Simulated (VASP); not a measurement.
Here is a VASP 6.6.1 calculation.

Contents of INCAR:

```
ALGO = Normal
EDIFF = 1E-7
EDIFFG = -0.004
ENCUT = 600
GGA = PS
GGA_COMPAT = F
IBRION = 2
ISIF = 3
ISMEAR = 0
LASPH = T
LCHARG = F
LREAL = F
LWAVE = F
NELM = 120
NELMIN = 4
NSW = 70
PREC = Accurate
PSTRESS = 9.999999999999999e-06
SIGMA = 0.1
```

File KPOINTS:

```
k-points
0
Gamma
  20 20 20
```

POSCAR

```
Mg
1.0
   -1.6546104150      1.6546104150      1.6546104150
    1.6546104150     -1.6546104150      1.6546104150
    1.6546104150      1.6546104150     -1.6546104150
Mg
1
Direct
    0.0000000000      0.0000000000      0.0000000000
```

Potentials or basis: VASP PAW PBE potentials, release 64 (Mg).

Command:

```sh
$ cat potpaw_PBE.64/Mg/POTCAR > POTCAR
$ mpirun -np 1 vasp_std > vasp.out
```

**Question.** Predict the relaxed cell.

**Answer.** a = 3.076 Å, b = 3.076 Å, c = 3.076 Å, α = 109.47°, β = 109.47°, γ = 109.47°.

**Question.** Predict the relaxed volume.

**Answer.** 22.42 Å³/atom.

**Question.** Estimate the band gap on the k mesh.

**Answer.** Zero (bands 1 and 2 overlap by 4.83 eV).

**Question.** What does it give for the space group after relaxing (to 0.1 Å)?

**Answer.** Im-3m (No. 229).

Final structure:
```
Mg
1.0
    -1.77621    1.77621    1.77621
     1.77621   -1.77621    1.77621
     1.77621    1.77621   -1.77621
Mg
1
Cartesian
  0.0000 0.0000 0.0000
```

Caveat: the cell is relaxed towards a set pressure, so the run minimises the enthalpy, not the energy; the volume moved by over 15 % at a fixed basis, so the end points are rough; the PAW data sets were made with another functional, which shifts forces and pressure a little.

The PBEsol cell relaxation behind this took 2.6 min (wall time) on one MPI rank of Intel Xeon 8481C. The host was shared with other jobs, which can slow a run.
